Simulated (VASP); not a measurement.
# BN (Qingsongite) (F-43m) in VASP: G0W0 quasiparticle levels with r2SCAN

Aim: the G0W0 quasiparticle levels of BN (Qingsongite) with r2SCAN.

Everything below comes from runs of VASP 6.6.1. Logs are shortened: lines on timing, memory, paths and dates and some standing lists are left out, and cuts for length are marked.

**1. The cell of the first run**

The structure is cubic, space group F-43m (No. 216). Conventional cell: a = 3.610 Å, b = 3.610 Å, c = 3.610 Å, α = 90.00°, β = 90.00°, γ = 90.00°. Within 2.1 Å of B (site symmetry -43m) lie 4 N at 1.56 Å. Within 2.1 Å of N (site symmetry -43m) lie 4 B at 1.56 Å.

**2. G0W0 quasiparticle levels, r2SCAN**

POSCAR reads:

```
BN
1.0
    0.0000000000      1.8048245478      1.8048245478
    1.8048245478      0.0000000000      1.8048245478
    1.8048245478      1.8048245478      0.0000000000
B N
1 1
Direct
    0.0000000000      0.0000000000      0.0000000000
    0.2500000000      0.2500000000      0.2500000000
```

INCAR.step1 reads:

```
PREC     = Accurate       # precision mode
ENCUT    = 500            # plane-wave cutoff, eV
EDIFF    = 1E-8           # SCF threshold, eV
ISMEAR   = 0              # smearing method
SIGMA    = 0.01           # smearing width, eV
LREAL    = F              # projectors in reciprocal space
LASPH    = T              # aspherical terms in the spheres
NELM     = 80             # most SCF steps
ALGO     = Normal         # electronic algorithm
LWAVE    = T              # write WAVECAR
LCHARG   = F              # write CHGCAR
METAGGA  = R2SCAN         # meta-GGA
LMIXTAU  = T
```

INCAR.step2 reads:

```
PREC     = Accurate       # precision mode
ENCUT    = 500            # plane-wave cutoff, eV
EDIFF    = 1E-8           # SCF threshold, eV
ISMEAR   = 0              # smearing method
SIGMA    = 0.01           # smearing width, eV
LREAL    = F              # projectors in reciprocal space
LASPH    = T              # aspherical terms in the spheres
NELM     = 1              # most SCF steps
ALGO     = Exact          # electronic algorithm
LWAVE    = T              # write WAVECAR
LCHARG   = F              # write CHGCAR
METAGGA  = R2SCAN         # meta-GGA
LMIXTAU  = T            
NBANDS   = 34             # bands
LOPTICS  = T              # frequency-dependent dielectric function
ISTART   = 1
```

INCAR.step3 reads:

```
PREC     = Accurate       # precision mode
ENCUT    = 500            # plane-wave cutoff, eV
EDIFF    = 1E-8           # SCF threshold, eV
ISMEAR   = 0              # smearing method
SIGMA    = 0.01           # smearing width, eV
LREAL    = F              # projectors in reciprocal space
LASPH    = T              # aspherical terms in the spheres
ALGO     = EVGW0          # electronic algorithm
LWAVE    = F              # write WAVECAR
LCHARG   = F              # write CHGCAR
METAGGA  = R2SCAN         # meta-GGA
LMIXTAU  = T            
NELMGW   = 1            
NBANDS   = 34             # bands
ENCUTGW  = 60.0           # cutoff of the response function
NOMEGA   = 48             # frequency points
PRECFOCK = Fast         
ISTART   = 1            
NBANDSGW = 12
```

KPOINTS reads:

```
Automatic mesh
0
Gamma
  6 6 6
```

Potentials or basis: VASP PAW PBE potentials, release 64 (B_GW, N_GW).

On the command line:

```bash
> cat potpaw_PBE.64/B_GW/POTCAR potpaw_PBE.64/N_GW/POTCAR > POTCAR
> cp INCAR.step1 INCAR
> mpirun -np 1 vasp_std > vasp.out
> cp INCAR.step2 INCAR
> mpirun -np 1 vasp_std > vasp.out
> cp INCAR.step3 INCAR
> mpirun -np 1 vasp_std > vasp.out
```

OUTCAR:

```text
PREC = Accurate
   ENCUT = 500
   EDIFF = 1E-8
   ISMEAR = 0
   LREAL = F
   LASPH = T
   METAGGA = R2SCAN
   NELMGW = 1
   ENCUTGW = 60.0
   PRECFOCK = Fast
   ISTART = 1

 ion  position               nearest neighbor table
   1  0.000  0.000  0.000-   2 1.56   2 1.56   2 1.56   2 1.56
   2  0.250  0.250  0.250-   1 1.56   1 1.56   1 1.56   1 1.56

  LATTYP: Found a face centered cubic cell.
 ALAT       =     3.6096490956

  Lattice vectors:

 A1 = (   0.0000000000,   1.8048245478,   1.8048245478)
 A2 = (   1.8048245478,   0.0000000000,   1.8048245478)
 A3 = (   1.8048245478,   1.8048245478,   0.0000000000)

Analysis of symmetry for initial positions (statically):
=====================================================================
 Subroutine PRICEL returns:
 Original cell was already a primitive cell.

 Routine SETGRP: Setting up the symmetry group for a
 face centered cubic supercell.

 Subroutine GETGRP returns: Found 24 space group operations
 (whereof 24 operations were pure point group operations)
 out of a pool of 48 trial point group operations.

The static configuration has the point symmetry T_d .

Analysis of symmetry for dynamics (positions and initial velocities):
=====================================================================
 Subroutine PRICEL returns:
 Original cell was already a primitive cell.

 Routine SETGRP: Setting up the symmetry group for a
 face centered cubic supercell.

 Subroutine GETGRP returns: Found 24 space group operations
 (whereof 24 operations were pure point group operations)
 out of a pool of 48 trial point group operations.

The dynamic configuration has the point symmetry T_d .

 Subroutine INISYM returns: Found 24 space group operations
 (whereof 24 operations are pure point group operations),
 and found     1 'primitive' translations

----------------------------------------------------------------------------------------

                                     Primitive cell

  volume of cell :      11.7580

  direct lattice vectors                    reciprocal lattice vectors
     0.000000000  1.804824548  1.804824548    -0.277035239  0.277035239  0.277035239
     1.804824548  0.000000000  1.804824548     0.277035239 -0.277035239  0.277035239
     1.804824548  1.804824548  0.000000000     0.277035239  0.277035239 -0.277035239

  length of vectors
     2.552407353  2.552407353  2.552407353     0.479839109  0.479839109  0.479839109

  position of ions in fractional coordinates (direct lattice)
     0.000000000  0.000000000  0.000000000
     0.250000000  0.250000000  0.250000000

  ion indices of the primitive-cell ions
   primitive index   ion index
                 1           1
                 2           2

----------------------------------------------------------------------------------------

 KPOINTS: Automatic mesh

Automatic generation of k-mesh.
 Grid dimensions read from file:
 generate k-points for:    6    6    6

 Generating k-lattice:

  Cartesian coordinates                     Fractional coordinates (reciprocal lattice)
    -0.046172540  0.046172540  0.046172540     0.166666667  0.000000000  0.000000000
     0.046172540 -0.046172540  0.046172540     0.000000000  0.166666667  0.000000000
     0.046172540  0.046172540 -0.046172540     0.000000000  0.000000000  0.166666667

  Length of vectors
     0.079973185  0.079973185  0.079973185

  Shift w.r.t. Gamma in fractional coordinates (k-lattice)
     0.000000000  0.000000000  0.000000000

 Subroutine IBZKPT returns following result:
 ===========================================

 Found     16 irreducible k-points:

 Following reciprocal coordinates:
            Coordinates               Weight
  0.000000  0.000000  0.000000      1.000000
  0.166667  0.000000  0.000000      8.000000
  0.333333  0.000000  0.000000      8.000000
  0.500000  0.000000  0.000000      4.000000
  0.166667  0.166667  0.000000      6.000000
  0.333333  0.166667  0.000000     24.000000
[... 8 lines left out ...]
 -0.333333  0.333333  0.166667     24.000000
 -0.333333  0.500000  0.166667     12.000000
   k-points           NKPTS =     16   k-points in BZ     NKDIM =    216   number of bands    NBANDS=     34
   number of dos      NEDOS =    301   number of ions     NIONS =      2
   total plane-waves  NPLWV =   8000
   dimension x,y,z NGX =    20 NGY =   20 NGZ =   20
   dimension x,y,z NGXF=    40 NGYF=   40 NGZF=   40
   ions per type =               1   1
   NGX,Y,Z   is equivalent  to a cutoff of  13.03, 13.03, 13.03 a.u.
   NGXF,Y,Z  is equivalent  to a cutoff of  26.05, 26.05, 26.05 a.u.
 SYSTEM =  unknown system
   PREC   = accura    normal or accurate (medium, high low for compatibility)
   ISTART =      1    job   : 0-new  1-cont  2-samecut
   ICHARG =      0    charge: 1-file 2-atom 10-const
   ISPIN  =      1    spin polarized calculation?
   LNONCOLLINEAR =      F non collinear calculations
   LSORBIT =      F    spin-orbit coupling
   LASPH  =      T    aspherical Exc in radial PAW
   ENCUT  =  500.0 eV  36.75 Ry    6.06 a.u.   4.65  4.65  4.65*2*pi/ulx,y,z
   NELM   =     60;   NELMIN=  2; NELMDL=  0     # of ELM steps
   EDIFF  = 0.1E-07   stopping-criterion for ELM
   LREAL  =      F    real-space projection
   EDIFFG = 0.1E-06   stopping-criterion for IOM
   NSW    =      0    number of steps for IOM
   IBRION =     -1    ionic relax: 0-MD 1-quasi-New 2-CG
   NFREE  =      0    steps in history (QN), initial steepest desc. (CG)
   ISIF   =      0    stress and relaxation
   ISYM   =      3    0-nonsym 1-usesym 2-fastsym
   POTIM  = 0.5000    time-step for ionic-motion
   TEBEG  =    0.0;   TEEND  =   0.0 temperature during run
   PSTRESS=    0.0 pullay stress
   NELECT =       8.0000    total number of electrons
   NUPDOWN=      -1.0000    fix difference up-down
   EMIN   =  10.00;   EMAX   =-10.00  energy-range for DOS
   EFERMI =   0.00;   METHOD = LEGACY
   ISMEAR =     0;   SIGMA  =   0.01  broadening in eV -4-tet -1-fermi 0-gaus
   EFERMI_NEDOS =   21; number of points for ismear=-14 and -15
   IALGO  =     38    algorithm
   IMIX   =      4    mixing-type and parameters
     AMIX     =   0.40;   BMIX     =  1.00
     AMIX_MAG =   1.60;   BMIX_MAG =  1.00
  volume/ion in A,a.u.               =       5.88        39.67
  Fermi-wavevector in a.u.,A,eV,Ry     =   1.439881  2.720980 28.208366  2.073256
  Thomas-Fermi vector in A             =   2.558687
   LORBIT       =      0    0 simple, 1 ext, 2 COOP (PROOUT), +10 PAW based schemes
   METAGGA = R2SCAN    functional components
   LHFCALC =     T    Hartree Fock is set to
   PRECFOCK=fast      Normal, Fast or Accurate (Low or Medium for compatibility)
   ENCUT4O =  -1.0   cutoff for four orbital integrals eV
   NKREDX  =     1    reduce k-point grid by
   NKREDY  =     1    reduce k-point grid by
   NKREDZ  =     1    reduce k-point grid by
   AEXX    =    1.0000 exact exchange contribution
   HFSCREEN=    0.0000 screening length (either q_TF or 0.3 A-1)
   HFSCREENC=   0.0000 screening length for correlation (either q_TF or 0.3 A-1)
   ENCUTFOCK=  -1.0 apply spherical cutoff to Coloumb kernel
   IVDW    =     0    specifies the selected vdW correction
   LEPSILON=     F    determine dielectric tensor
   LRPA    =     F    only Hartree local field effects (RPA)
   LRPAFORCE           =     F    calculate RPA forces
   ENCUTGW             =  60.0    cutoff for response function in eV
   ENCUTGWSOFT         =  48.0    soft cutoff for Coulomb kernel in GW response function in eV
   ENCUTLF             =  -1.0    cutoff for local field effects
   NELMGW              =     1    number of iterations in solving QP/BSE equation
   NELMHF              =     1    number of iterations in the inner HF iteration
   NKREDLFX            =     1    NKREDLFY  =   1   NKREDLFZ  =   1
 non-spin polarized calculation
 Gauss-broadening in eV      SIGMA  =   0.01
  energy-cutoff  :      500.00
  volume of cell :       11.76
 maximum number of plane-waves:       310
 NGX is ok and might be reduce to    20
  NGX = 12; NGY = 12; NGZ = 12
   NGX =  9   NGY =  9   NGZ =  9
 maximum number of plane-waves:        15
 NGX is ok and might be reduce to    10

 QP shifts <psi_nk| G(iteration)W_0 |psi_nk>: iteration 1
 for sc-GW calculations column KS-energies equals QP-energies in previous step
 and V_xc(KS)=  KS-energies - (<T + V_ion + V_H > + <T+V_H+V_ion>^1  + <V_x>^1)

 k-point   1 :       0.0000    0.0000    0.0000
  band No.  KS-energies  QP-energies   sigma(KS)   V_xc(KS)     V^pw_x(r,r')   Z            occupation Imag(sigma)

      1     -14.0151     -14.7781     -17.8650     -16.8929     -26.6638       0.7849       2.0000       1.3877
      2       7.3544       7.2298     -18.6874     -18.5395     -21.9884       0.8422       2.0000       0.0891
      3       7.3544       7.2298     -18.6874     -18.5395     -21.9884       0.8422       2.0000       0.0891
      4       7.3544       7.2298     -18.6874     -18.5395     -21.9884       0.8422       2.0000       0.0891
      5      16.9083      18.1825     -11.6296     -13.1343      -6.9540       0.8468       0.0000      -0.0998
      6      16.9083      18.1825     -11.6296     -13.1343      -6.9540       0.8468       0.0000      -0.0998
      7      16.9083      18.1825     -11.6296     -13.1343      -6.9540       0.8468       0.0000      -0.0998
      8      18.4733      19.5526     -13.5899     -14.8841      -8.3059       0.8339       0.0000      -0.1229
      9      33.5832      33.4759     -10.2277     -10.0951      -3.2475       0.8089       0.0000      -0.5465
     10      36.2340      37.1186     -11.4410     -12.4907      -5.4986       0.8427       0.0000      -0.5395
     11      36.2340      37.1186     -11.4410     -12.4907      -5.4986       0.8427       0.0000      -0.5395
     12      37.2797      37.1749      -9.8877      -9.7630      -3.0260       0.8405       0.0000      -0.9901

 k-point   2 :       0.1667    0.0000    0.0000
  band No.  KS-energies  QP-energies   sigma(KS)   V_xc(KS)     V^pw_x(r,r')   Z            occupation Imag(sigma)
[... 225 lines left out ...]
      1      -8.0440      -8.5939     -19.4590     -18.7374     -27.0562       0.7620       2.0000       0.5827
      2      -1.2691      -2.0678     -17.0805     -16.0777     -22.1695       0.7964       2.0000       0.1985
      3       0.8716       0.1919     -17.1185     -16.2835     -21.5020       0.8139       2.0000       0.1497
      4       0.9761       0.2759     -16.6377     -15.7810     -20.7471       0.8173       2.0000       0.1423
      5      15.7968      16.7310     -12.2083     -13.3089      -7.7171       0.8488       0.0000      -0.0972
      6      20.1584      21.2090     -11.7283     -12.9743      -6.6825       0.8432       0.0000      -0.1174
      7      23.5939      24.9554     -12.4896     -14.1683      -6.3751       0.8110       0.0000      -0.1965
      8      25.3770      26.8517     -12.6513     -14.4805      -6.4425       0.8062       0.0000      -0.2170
      9      28.3789      29.7495     -13.3281     -15.0528      -6.7595       0.7947       0.0000      -0.3065
     10      34.9217      35.7647     -11.3778     -12.4192      -4.2337       0.8096       0.0000      -0.6991
     11      39.1540      39.5421     -11.1162     -11.5830      -4.2206       0.8314       0.0000      -0.9351
     12      42.4029      42.9419     -10.9019     -11.5501      -3.9127       0.8315       0.0000      -1.0614
```

Run time: 1.7 min. Hardware: 1 thread of Intel Xeon 8259CL, shared host; peak memory 0.18 GiB.

Results:

```yaml
Band_gap_on_the_k_mesh_mean-field_level: 4.99 eV, indirect (least direct gap 9.55 eV)
Quasiparticle_gap: 5.73 eV
Least_direct_quasiparticle_gap: 10.95 eV
```

Caveat: the k points lie up to 0.50 Å⁻¹ apart; bands, screening cutoff and mesh are small and nothing is extrapolated, so the quasiparticle values aren't converged.
